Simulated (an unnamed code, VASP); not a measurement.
VO3 in VASP and in the unnamed code

```
CELL_PARAMETERS angstrom
-1.58666 1.58666 3.54423
1.58666 -1.58666 3.54423
1.58666 1.58666 -3.54423
ATOMIC_POSITIONS crystal
V 0.00000 0.00000 0.00000
O 0.50000 0.50000 0.00000
O 0.25000 0.75000 0.50000
O 0.75000 0.25000 0.50000
```

Alike in both runs: task single point; functional PBE; k mesh 8 × 8 × 8; occupations gaussian, width 0.1 eV; collinear spin.

|  | VASP | unnamed code |
| --- | --- | --- |
| version | VASP 6.6.1 | unnamed code |
| potentials or method | VASP PAW PBE potentials, release 64 (V_sv, O) | scalar-relativistic, plane waves, PAW |
| plane-wave cutoff (eV) | 520 | 420 |
| valence electrons in the cell | 31 | 31 |

The unnamed code gave:

* gap on the k mesh at the Fermi level (eV): none
* pressure (GPa): -17.0
* traceless stress, the component that is largest in VASP (GPa): -7.63
* net moment per atom (μB): 0.16
* size of the moment on the site where the two differ most (μB): 1.23

Problem. Which values does VASP return?

Solution. gap on the k mesh at the Fermi level (eV): none; pressure (GPa): -23.8; traceless stress, the component that is largest in VASP (GPa): -4.23; net moment per atom (μB): 0.00; size of the moment on the site where the two differ most (μB): 0.00.

The net moments are unlike, so the other rows may belong to different states. Site moments also hang on the region over which each program counts them. A gap of «none» marks a metal or a gap that the smearing closes.

Run times:

|  | VASP | unnamed code |
| --- | --- | --- |
| wall time | not given | 18 s |
| run on | 1 core | 1 thread |
| processor | AMD EPYC 7R13 (Zen 3) | Intel Xeon Platinum 8259CL (Skylake/Cascade Lake) |
| launch command | `mpirun -np 1 vasp_std > vasp.out` | `dft run input.yaml --threads 1 --pin off --max-ram 2560MiB --backend cpu --events-out ev --progress --plain --runs-dir out` |

Each time is that of a single run on a shared host, so it is rough. A run may also have computed things that aren't shown. The unnamed code was a development build. These times show the scale of the cost.
